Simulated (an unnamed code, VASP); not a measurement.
**Two plane-wave programs on TaN**

```xyz
4
Lattice="2.7974 0.0000 0.0000 -1.3987 2.8320 0.0000 0.0000 0.0000 6.5603" Properties=species:S:1:pos:R:3 pbc="T T T"
Ta    0.0000    1.8880    0.2000
Ta    1.3987    0.9440    3.4802
N     0.0000    1.8880    2.3257
N     1.3987    0.9440    5.6059
```

Change from the starting cell: strain +e along x and -e along y -0.0750, strain +e along z and -e/2 along x and y +0.0750.

Alike in both runs: task single point; functional PBE; k mesh 15 × 15 × 8; occupations gaussian, width 0.15 eV; no spin polarisation.

```csv
,VASP,unnamed code
version,VASP 6.6.1,unnamed code
potentials or method,"VASP PAW PBE potentials, release 64 (Ta_pv, N)","scalar-relativistic, plane waves, PAW"
plane-wave cutoff (eV),520,520
valence electrons in the cell,32,36
```

The unnamed code gave:

* gap on the k mesh at the Fermi level (eV): none
* pressure (GPa): 2.2
* traceless stress, the component that is largest in VASP (GPa): 37.07
* rms of the force components (eV/Å): 0.994

Problem. What did VASP give for the same quantities?

Solution. gap on the k mesh at the Fermi level (eV): none; pressure (GPa): 2.8; traceless stress, the component that is largest in VASP (GPa): 37.13; rms of the force components (eV/Å): 1.018.

Atom by atom the forces differ by 0.025 eV/Å (rms over components). A gap of «none» marks a metal or a gap that the smearing closes. VASP's potentials hold 32 valence electrons a cell and the unnamed code's 36, so a difference there can come from the potentials and not from the codes.

Neither program's run includes spin-orbit coupling.

How long it took:

|  | VASP | unnamed code |
| --- | --- | --- |
| wall time | not given | 39 s |
| run on | 1 core | 2 threads |
| processor | virtual AMD Turin | Arm Neoverse N1 |
| launch command | `mpirun -np 1 vasp_std > vasp.out` | `dft run input.yaml --threads 2 --pin off --max-ram 4096MiB --backend cpu --events-out ev --progress --plain --runs-dir out` |

Each run was timed once on a shared host, so it is rough. A time includes anything else that the run computed. The unnamed code was a development build.
